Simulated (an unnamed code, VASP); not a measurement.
Two plane-wave programs on B4PdRu2

```xyz
7
Lattice="-1.5057 1.7258 6.4601 1.5057 -1.7258 6.4601 1.5057 1.7258 -6.4601" Properties=species:S:1:pos:R:3 pbc="T T T"
B     1.5057    0.0000    5.5195
B     0.0000    1.7258    0.9405
B     0.0000    0.0000    8.4592
B     0.0000    0.0000    4.4609
Ru    0.0000    0.0000    2.3429
Ru    0.0000    0.0000   10.5772
Pd    1.5057    0.0000    0.0000
```

Alike in both runs: functional PBE; k mesh 14 × 14 × 14; occupations gaussian, width 0.1 eV; no spin polarisation.

The unnamed code relaxed the structure, and its values are those at the end. VASP's run is a single point on that final structure, the one shown.

|  | VASP | unnamed code |
| --- | --- | --- |
| version | VASP 6.6.1 | unnamed code |
| potentials or method | VASP PAW PBE potentials, release 64 (B, Ru_pv, Pd) | scalar-relativistic, plane waves, PAW |
| plane-wave cutoff (eV) | 520 | 420 |
| valence electrons in the cell | 50 | 62 |

The unnamed code gave:

| Property | Result |
| --- | --- |
| gap on the k mesh at the Fermi level (eV) | none |
| pressure (GPa) | 0.0 |
| rms of the force components (eV/Å) | 0.002 |

Task: What did VASP give for the same quantities?

Result: gap on the k mesh at the Fermi level (eV): none; pressure (GPa): 0.0; rms of the force components (eV/Å): 0.004.

A gap of «none» marks a metal or a gap that the smearing closes. VASP's potentials hold 50 valence electrons a cell and the unnamed code's 62, so a difference there can come from the potentials and not from the codes.

Cost of the runs:

- unnamed code: 286 s of wall time on 1 thread of an Intel Xeon Platinum 8375C (Ice Lake), started by `dft run input.yaml --threads 1 --pin off --max-ram 2560MiB --backend cpu --events-out ev --progress --plain --runs-dir out`.

Each run was timed once on a host shared with other jobs, which can slow it. The unnamed code's time covers its whole relaxation, of 5 steps. The unnamed code was a development build. These times show the scale of the cost.
